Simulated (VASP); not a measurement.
# Al2Cu (P1) in VASP: single point with PBE

Aim: the single point of Al2Cu with PBE.

All numbers are computed with VASP 6.6.1; they aren't measurements. Logs are shortened: lines on timing, memory, paths and dates and some standing lists are left out, and cuts for length are marked.

## Step 1: The cell of the first run

The typed cell holds 24 atoms: a = 8.378 Å, b = 8.377 Å, c = 8.384 Å, α = 84.91°, β = 123.42°, γ = 122.63°.

## Step 2: Single point, PBE

Input file INCAR:

```
PREC = Accurate
ENCUT = 520
EDIFF = 1E-7
ISMEAR = 0
SIGMA = 0.1
LREAL = Auto
LASPH = True
NELM = 100
ALGO = Fast
ISIF = 2
LWAVE = False
LCHARG = False
GGA = PE
ISYM = 0
NBANDS = 86
```

Input file KPOINTS:

```
Automatic mesh
0
Gamma
  2 2 2
  0.5 0.5 0.5
```

Input file POSCAR:

```
Al2Cu
1.0
   -4.0220384450     -3.9689828222      6.1859667515
   -4.0206329814      3.9753217849     -6.1804900292
    4.0283774077     -3.9754729591     -6.1860736592
Al Cu
16 8
Direct
    0.2418000594      0.3596206932      0.1180314123
    0.7473007664      0.3854282065      0.1128911099
    0.2157020425      0.8742569323      0.1130599074
    0.7588393767      0.8718526358      0.1130583163
    0.2730990593      0.3847808568      0.6380575890
    0.7461734196      0.3738969631      0.6281534250
    0.2517764336      0.8800470817      0.6301658345
    0.7608006442      0.8726792150      0.6581550808
    0.2524405395      0.1271874780      0.3779185577
    0.7666106611      0.1518023472      0.3843953842
    0.2402405294      0.6250660381      0.3853585287
    0.7556803568      0.6126835060      0.3748702697
    0.2524473104      0.1205621625      0.8692375361
    0.7487337172      0.1256479871      0.8743441022
    0.2382909217      0.6117010746      0.8569914417
    0.5036478641      0.7573880534      0.2530556046
    0.7477990474      0.6230873105      0.8758714362
    0.4961813263      0.2464921210      0.2462964519
    0.0011591661      0.2523724016      0.2509118536
    1.0028864126      0.7534265132      0.2586500610
    0.5011645213      0.2479061911      0.7479280966
    0.9998988642      0.2453047844      0.7498741817
    0.4949487048      0.7520675450      0.7507747153
    0.9981201202      0.7439686102      0.7476787878
```

Potentials or basis: VASP PAW PBE potentials, release 64 (Al, Cu).

Command:

```bash
cat potpaw_PBE.64/Al/POTCAR potpaw_PBE.64/Cu/POTCAR > POTCAR
mpirun -np 1 vasp_std > vasp.out
```

OUTCAR:

```text
PREC = Accurate
   ENCUT = 520
   EDIFF = 1E-7
   ISMEAR = 0
   LREAL = Auto
   LASPH = True
   NELM = 100
   ISIF = 2
   GGA = PE
   ISYM = 0

 ion  position               nearest neighbor table
   1  0.242  0.360  0.118-  18 2.46  22 2.47  19 2.54  16 2.69  14 2.79   9 2.79  12 2.90  15 2.90
                            13 3.08  11 3.30
   2  0.747  0.385  0.113-  21 2.46  20 2.50  19 2.59  18 2.60  17 2.69  11 2.79  13 2.80  10 2.86
                            12 2.98  14 3.09
   3  0.216  0.874  0.113-  20 2.43  24 2.49  18 2.51  17 2.65  16 2.72  13 2.79  11 2.95   9 2.98
                            10 3.11  15 3.35
   4  0.759  0.872  0.113-  23 2.42  20 2.42  19 2.59  16 2.69  14 2.79   9 2.79  17 2.94  15 2.94
                            12 2.95  10 3.36
   5  0.273  0.385  0.638-  21 2.46  23 2.50  19 2.59  22 2.60  17 2.68  11 2.80  13 2.81  10 2.86
                            15 2.98   9 3.08
   6  0.746  0.374  0.628-  21 2.47  24 2.50  18 2.57  22 2.57  15 2.79   9 2.79  12 2.79  14 2.80
                            10 3.01  17 3.06
   7  0.252  0.880  0.630-  21 2.48  23 2.49  20 2.49  24 2.51  14 2.81  12 2.81  15 2.81   9 2.83
                            13 2.96  11 3.02
   8  0.761  0.873  0.658-  23 2.43  24 2.49  22 2.52  17 2.65  16 2.72  13 2.79  11 2.94  14 2.98
                            10 3.13  12 3.33
   9  0.252  0.127  0.378-  21 2.48  20 2.52  19 2.53  18 2.54   1 2.79   6 2.79   4 2.79   7 2.83
                             3 2.98   5 3.08
  10  0.767  0.152  0.384-  18 2.45  22 2.45  19 2.51  16 2.67   2 2.86   5 2.86   6 3.01   3 3.11
                             8 3.13   4 3.36
  11  0.240  0.625  0.385-  23 2.45  20 2.45  19 2.53  16 2.68   2 2.79   5 2.80   8 2.94   3 2.95
                             7 3.02   1 3.30
  12  0.756  0.613  0.375-  20 2.45  18 2.47  24 2.51  16 2.67   6 2.79   7 2.81   1 2.90   4 2.95
                             2 2.98   8 3.33
  13  0.252  0.121  0.869-  21 2.50  18 2.54  22 2.54  24 2.54   3 2.79   8 2.79   2 2.80   5 2.81
                             7 2.96   1 3.08
  14  0.749  0.126  0.874-  21 2.48  23 2.52  19 2.53  22 2.55   1 2.79   4 2.79   6 2.80   7 2.81
                             8 2.98   2 3.09
  15  0.238  0.612  0.857-  23 2.45  22 2.47  24 2.51  16 2.67   6 2.79   7 2.81   1 2.90   4 2.94
                             5 2.98   3 3.35
  16  0.504  0.757  0.253-  10 2.67  15 2.67  12 2.67  11 2.68   4 2.69   1 2.69   3 2.72   8 2.72

  17  0.748  0.623  0.876-  21 2.54  23 2.56  24 2.56  20 2.57   3 2.65   8 2.65   5 2.68   2 2.69
                             4 2.94   6 3.06
  18  0.496  0.246  0.246-  10 2.45   1 2.46  12 2.47   3 2.51  13 2.54   9 2.54   6 2.57   2 2.60

  19  0.001  0.252  0.251-  10 2.51   9 2.53  14 2.53  11 2.53   1 2.54   4 2.59   2 2.59   5 2.59

  20  0.003  0.753  0.259-   4 2.42   3 2.43  11 2.45  12 2.45   7 2.49   2 2.50   9 2.52  17 2.57

  21  0.501  0.248  0.748-   5 2.46   2 2.46   6 2.47  14 2.48   9 2.48   7 2.48  13 2.50  17 2.54

  22  1.000  0.245  0.750-  10 2.45   1 2.47  15 2.47   8 2.52  13 2.54  14 2.55   6 2.57   5 2.60

  23  0.495  0.752  0.751-   4 2.42   8 2.43  15 2.45  11 2.45   7 2.49   5 2.50  14 2.52  17 2.56

  24  0.998  0.744  0.748-   3 2.49   8 2.49   6 2.50   7 2.51  15 2.51  12 2.51  13 2.54  17 2.56

IMPORTANT INFORMATION: All symmetrisations will be switched off!
NOSYMM: (Re-)initialisation of all symmetry stuff for point group C_1.

----------------------------------------------------------------------------------------

                                     Primitive cell

  volume of cell :     395.0782

  direct lattice vectors                    reciprocal lattice vectors
    -4.022038445 -3.968982822  6.185966751    -0.124436136 -0.125973234 -0.000076387
    -4.020632981  3.975321785 -6.180490029    -0.124391991 -0.000098164 -0.080941105
     4.028377408 -3.975472959 -6.186073659    -0.000154272 -0.125872981 -0.080861765

  length of vectors
     8.378293534  8.376582231  8.384492656     0.177069516  0.148407680  0.149608343

  position of ions in fractional coordinates (direct lattice)
     0.241800059  0.359620693  0.118031412
     0.747300766  0.385428207  0.112891110
     0.215702042  0.874256932  0.113059907
     0.758839377  0.871852636  0.113058316
     0.273099059  0.384780857  0.638057589
     0.746173420  0.373896963  0.628153425
[... 16 lines left out ...]
     0.494948705  0.752067545  0.750774715
     0.998120120  0.743968610  0.747678788

  ion indices of the primitive-cell ions
   primitive index   ion index
                 1           1
                 2           2
                 3           3
                 4           4
                 5           5
                 6           6
[... 16 lines left out ...]
                23          23
                24          24

----------------------------------------------------------------------------------------

 KPOINTS: Automatic mesh

Automatic generation of k-mesh.
 Grid dimensions read from file:
 generate k-points for:    2    2    2

 Generating k-lattice:

  Cartesian coordinates                     Fractional coordinates (reciprocal lattice)
    -0.062218068 -0.062986617 -0.000038193     0.500000000  0.000000000  0.000000000
    -0.062195996 -0.000049082 -0.040470552     0.000000000  0.500000000  0.000000000
    -0.000077136 -0.062936491 -0.040430882     0.000000000  0.000000000  0.500000000

  Length of vectors
     0.088534758  0.074203840  0.074804171

  Shift w.r.t. Gamma in fractional coordinates (k-lattice)
     0.500000000  0.500000000  0.500000000

 Subroutine IBZKPT returns following result:
 ===========================================

 Found      4 irreducible k-points:

 Following reciprocal coordinates:
            Coordinates               Weight
  0.250000  0.250000  0.250000      2.000000
 -0.250000  0.250000  0.250000      2.000000
  0.250000 -0.250000  0.250000      2.000000
 -0.250000 -0.250000  0.250000      2.000000
   k-points           NKPTS =      4   k-points in BZ     NKDIM =      4   number of bands    NBANDS=     86
   number of dos      NEDOS =    301   number of ions     NIONS =     24
   total plane-waves  NPLWV = 262144
   dimension x,y,z NGX =    64 NGY =   64 NGZ =   64
   dimension x,y,z NGXF=   128 NGYF=  128 NGZF=  128
   ions per type =              16   8
   NGX,Y,Z   is equivalent  to a cutoff of  12.70, 12.70, 12.69 a.u.
   NGXF,Y,Z  is equivalent  to a cutoff of  25.40, 25.40, 25.38 a.u.
 SYSTEM =  unknown system
   PREC   = accura    normal or accurate (medium, high low for compatibility)
   ISTART =      0    job   : 0-new  1-cont  2-samecut
   ICHARG =      2    charge: 1-file 2-atom 10-const
   ISPIN  =      1    spin polarized calculation?
   LNONCOLLINEAR =      F non collinear calculations
   LSORBIT =      F    spin-orbit coupling
   LASPH  =      T    aspherical Exc in radial PAW
   ENCUT  =  520.0 eV  38.22 Ry    6.18 a.u.  15.58 15.57 15.59*2*pi/ulx,y,z
   NELM   =    100;   NELMIN=  2; NELMDL= -5     # of ELM steps
   EDIFF  = 0.1E-06   stopping-criterion for ELM
   LREAL  =      T    real-space projection
   EDIFFG = 0.1E-05   stopping-criterion for IOM
   NSW    =      0    number of steps for IOM
   IBRION =     -1    ionic relax: 0-MD 1-quasi-New 2-CG
   NFREE  =      0    steps in history (QN), initial steepest desc. (CG)
   ISIF   =      2    stress and relaxation
   ISYM   =      0    0-nonsym 1-usesym 2-fastsym
   POTIM  = 0.5000    time-step for ionic-motion
   TEBEG  =    0.0;   TEEND  =   0.0 temperature during run
   PSTRESS=    0.0 pullay stress
   NELECT =     136.0000    total number of electrons
   NUPDOWN=      -1.0000    fix difference up-down
   EMIN   =  10.00;   EMAX   =-10.00  energy-range for DOS
   EFERMI =   0.00;   METHOD = LEGACY
   ISMEAR =     0;   SIGMA  =   0.10  broadening in eV -4-tet -1-fermi 0-gaus
   EFERMI_NEDOS =   21; number of points for ismear=-14 and -15
   IALGO  =     68    algorithm
   IMIX   =      4    mixing-type and parameters
     AMIX     =   0.40;   BMIX     =  1.00
     AMIX_MAG =   1.60;   BMIX_MAG =  1.00
  volume/ion in A,a.u.               =      16.46       111.09
  Fermi-wavevector in a.u.,A,eV,Ry     =   1.147343  2.168165 17.910669  1.316397
  Thomas-Fermi vector in A             =   2.284024
   LORBIT       =      0    0 simple, 1 ext, 2 COOP (PROOUT), +10 PAW based schemes
   GGA     = PE    functional components
   LHFCALC =     F    Hartree Fock is set to
   AEXX    =    0.0000 exact exchange contribution
   IVDW    =     0    specifies the selected vdW correction
   LEPSILON=     F    determine dielectric tensor
   LRPA    =     F    only Hartree local field effects (RPA)
 non-spin polarized calculation
 RMM-DIIS sequential band-by-band and
 Gauss-broadening in eV      SIGMA  =   0.10
  energy-cutoff  :      520.00
  volume of cell :      395.08
 maximum number of plane-waves:     10655
 NGX is ok and might be reduce to    64

 number of electron     136.0000008 magnetization

 Free energy of the ion-electron system (eV)
  ---------------------------------------------------
  ext. energy  EPLUGINS =         0.00000000
  ---------------------------------------------------
  free energy    TOTEN  =       -92.77710853 eV

  energy without entropy =      -92.76555549  energy(sigma->0) =      -92.77133201

 E-fermi :   6.7673     XC(G=0): -10.3158

 val. band max:        6.6540162576   @ k =   0.2500  -0.2500   0.2500
 cond. band min:       6.8665930620   @ k =  -0.2500  -0.2500   0.2500
 fundamental gap:      0.2125768043
 Fermi energy:         6.7673374873

 k-point     1 :       0.2500    0.2500    0.2500
  band No.  band energies     occupation
      1      -2.0664      2.00000
      2      -2.0559      2.00000
      3      -1.9838      2.00000
      4      -1.8329      2.00000
      5      -0.3322      2.00000
      6      -0.3037      2.00000
[... 72 lines left out ...]
     79       9.6792      0.00000
     80       9.7248      0.00000

 k-point     2 :      -0.2500    0.2500    0.2500
  band No.  band energies     occupation
      1      -3.1166      2.00000
      2      -1.2618      2.00000
      3      -1.0755      2.00000
      4      -1.0056      2.00000
      5      -0.9319      2.00000
      6      -0.7504      2.00000
[... 72 lines left out ...]
     79       9.1394      0.00000
     80       9.4782      0.00000

 k-point     3 :       0.2500   -0.2500    0.2500
  band No.  band energies     occupation
      1      -2.7778      2.00000
      2      -1.9591      2.00000
      3      -1.7359      2.00000
      4      -0.6708      2.00000
      5      -0.5201      2.00000
      6      -0.1284      2.00000
[... 72 lines left out ...]
     79       9.1592      0.00000
     80       9.1801      0.00000

 k-point     4 :      -0.2500   -0.2500    0.2500
  band No.  band energies     occupation
      1      -2.7910      2.00000
      2      -1.9676      2.00000
      3      -1.7541      2.00000
      4      -0.5733      2.00000
      5      -0.5517      2.00000
      6      -0.1050      2.00000
[... 72 lines left out ...]
     79       9.2502      0.00000
     80       9.3282      0.00000
 [bands above 80 left out]

------------------------ aborting loop because EDIFF is reached ----------------------------------------

  FORCE on cell =-STRESS in cart. coord.  units (eV):
  Direction    XX          YY          ZZ          XY          YZ          ZX
  --------------------------------------------------------------------------------------
  -------------------------------------------------------------------------------------
  Total        0.3024568      0.1647246      1.0895081      0.2828957     -0.0297018     -0.1152259
  in kB        1.2265659      0.6680148      4.4183282      1.1472389     -0.1204510     -0.4672805
  external PRESSURE =       2.1043030 kB  Pullay stress =       0.0000000 kB

 VOLUME and BASIS-vectors are now :
 -----------------------------------------------------------------------------
  energy-cutoff  :      520.00
  volume of cell :      395.08
      direct lattice vectors                 reciprocal lattice vectors
    -4.022038445 -3.968982822  6.185966751    -0.124436136 -0.125973234 -0.000076387
    -4.020632981  3.975321785 -6.180490029    -0.124391991 -0.000098164 -0.080941105
     4.028377408 -3.975472959 -6.186073659    -0.000154272 -0.125872981 -0.080861765

 POSITION                                       TOTAL-FORCE (eV/Angst)
 -----------------------------------------------------------------------------------
     -1.94296      0.00068     -1.45702        -0.019283      0.019190     -0.027406
     -4.10057     -1.88262      1.54229        -0.024342      0.000294      0.001875
     -3.92718      2.16987     -4.76841         0.012069      0.005245     -0.009117
     -6.10204      0.00461     -1.39371         0.000304     -0.016836     -0.020679
     -0.07514     -2.09088     -4.63582         0.008537      0.008344     -0.002849
     -1.97400     -3.97240     -1.58087        -0.010977     -0.018405     -0.021698
[... 16 lines left out ...]
     -1.99009     -1.95942     -6.23076        -0.013039      0.006399     -0.014364
     -3.99377     -3.97638     -3.04895        -0.014779      0.004564      0.023536
 -----------------------------------------------------------------------------------
    total drift:                                0.004031      0.002042      0.000122

  FREE ENERGIE OF THE ION-ELECTRON SYSTEM (eV)
  ---------------------------------------------------
  free  energy   TOTEN  =       -92.7771085251 eV

  energy  without entropy=      -92.7655554854  energy(sigma->0) =      -92.77133201
```

It took 6.4 min on 1 thread of AMD EPYC 7R13 (Zen 3), shared host; peak memory 0.57 GiB.

What came out:

- Free energy: -92.7771 eV
- Pressure: 0.2 GPa
- Largest force: 0.039 eV/Å
- Band gap on the k mesh: zero (bands 68 and 69 overlap by 0.91 eV)

Forces on the atoms (eV/Å):
```
Al  -0.019  0.019 -0.027
Al  -0.024  0.000  0.002
Al   0.012  0.005 -0.009
Al   0.000 -0.017 -0.021
Al   0.009  0.008 -0.003
Al  -0.011 -0.018 -0.022
Al  -0.017  0.027 -0.013
Al  -0.020 -0.014 -0.005
Al   0.028 -0.010  0.011
Al   0.017 -0.018  0.007
Al   0.007  0.014  0.027
Al  -0.003  0.007  0.009
Al   0.002  0.018  0.007
Al  -0.022  0.002  0.005
Al   0.024 -0.005  0.017
Al   0.002 -0.008 -0.013
Cu   0.010 -0.014 -0.014
Cu   0.002 -0.003  0.013
Cu  -0.003  0.002 -0.002
Cu   0.009 -0.003 -0.006
Cu   0.020 -0.004  0.017
Cu   0.004  0.001  0.010
Cu  -0.013  0.006 -0.014
Cu  -0.015  0.005  0.024
```

Levels at points of the mesh, in eV from the Fermi level:
| k point | band 64 | band 65 | band 66 | band 67 | band 68 | band 69 | band 70 | band 71 | band 72 | band 73 |
| --- | --- | --- | --- | --- | --- | --- | --- | --- | --- | --- |
| (0.25, 0.25, 0.25) | -1.63 | -1.54 | -1.50 | -1.43 | -1.35 | 0.32 | 0.39 | 0.43 | 0.58 | 1.57 |

Caveat: the k points lie up to 0.47 Å⁻¹ apart, too coarse for converged energies and pressures of a metal.

The gap in the log of VASP goes by the Fermi energy; the results here count the filled bands.